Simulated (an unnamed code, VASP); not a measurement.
**Two plane-wave programs on AgCl**

Contents of POSCAR:

```
AgCl
1.0
    0.0000000000      2.7709909694      2.7709909694
    2.7709909694      0.0000000000      2.7709909694
    2.7709909694      2.7709909694      0.0000000000
Ag Cl
1 1
Direct
    0.0000000000      0.0000000000      0.0000000000
    0.5000000000      0.5000000000      0.5000000000
```

File INCAR.step1:

```
PREC = Accurate
ENCUT = 520
EDIFF = 1E-5
ISMEAR = -1
SIGMA = 0.05
LREAL = False
LASPH = True
NELM = 60
ALGO = Normal
ISIF = 2
LWAVE = True
LCHARG = False
NBANDS = 16
GGA = PE
```

The input INCAR.step2:

```
PREC = Accurate
ENCUT = 520
EDIFF = 1E-6
ISMEAR = -1
SIGMA = 0.05
LREAL = False
LASPH = True
NELM = 60
ALGO = Normal
ISIF = 2
LWAVE = False
LCHARG = False
GGA = PE
LHFCALC = True
HFSCREEN = 0.2079
PRECFOCK = Normal
NBANDS = 16
ISTART = 1
```

The input KPOINTS:

```
Automatic mesh
0
Gamma
  6 6 6
```

Contents of input:

```
crystal:
  lattice:
    - [0.0, 2.7709909694, 2.7709909694]
    - [2.7709909694, 0.0, 2.7709909694]
    - [2.7709909694, 2.7709909694, 0.0]
  atoms:
    - { symbol: Ag, position: [0.0, 0.0, 0.0] }
    - { symbol: Cl, position: [0.5, 0.5, 0.5] }
hamiltonian:
  xc: hse06
  pseudopotentials: { kind: paw }
kpoints:
  mp_grid: { grid: [6, 6, 6] }
scf:
  occupations: { method: fermi_dirac, width: 0.05 }
output:
  forces: true
  stress: true
  eigenvalues: true
  write_density: true
  write_potential: true
  elf: true
  volumetric_format: npy
```

Alike in both runs: task single point; functional HSE06; k mesh 6 × 6 × 6; occupations fermi-dirac, width 0.05 eV; no spin polarisation.

|  | VASP | unnamed code |
| --- | --- | --- |
| version | VASP 6.6.1 | unnamed code |
| potentials or method | VASP PAW PBE potentials, release 64 (Ag, Cl) | unnamed-code PAW |
| plane-wave cutoff (eV) | 520 | 420 |
| valence electrons in the cell | 18 | 26 |

VASP gave:

* gap on the k mesh at the Fermi level (eV): 2.39
* least direct gap on the mesh (eV): 4.64
* pressure (GPa): 1.3

Problem. What did the unnamed code give for the same quantities?

Solution. gap on the k mesh at the Fermi level (eV): 2.41; least direct gap on the mesh (eV): 4.65; pressure (GPa): 1.5.

The functional is the same, so the differences come from potentials, cutoffs and numerics. VASP's potentials hold 18 valence electrons a cell and the unnamed code's 26, so a difference there can come from the potentials and not from the codes.

Cost of the runs:

|  | VASP | unnamed code |
| --- | --- | --- |
| wall time | not given | 11 s |
| run on | 1 core | 2 threads |
| processor | Intel Xeon 8259CL | AMD EPYC 7R13 (Zen 3) |
| GPUs | none | 1 NVIDIA H100 GPU |
| launch command | `mpirun -np 1 vasp_std > vasp.out` | not recorded |

Each time is that of a single run on a host shared with other jobs, which can slow it. A run may also have computed things that aren't shown. The unnamed code was a development build.
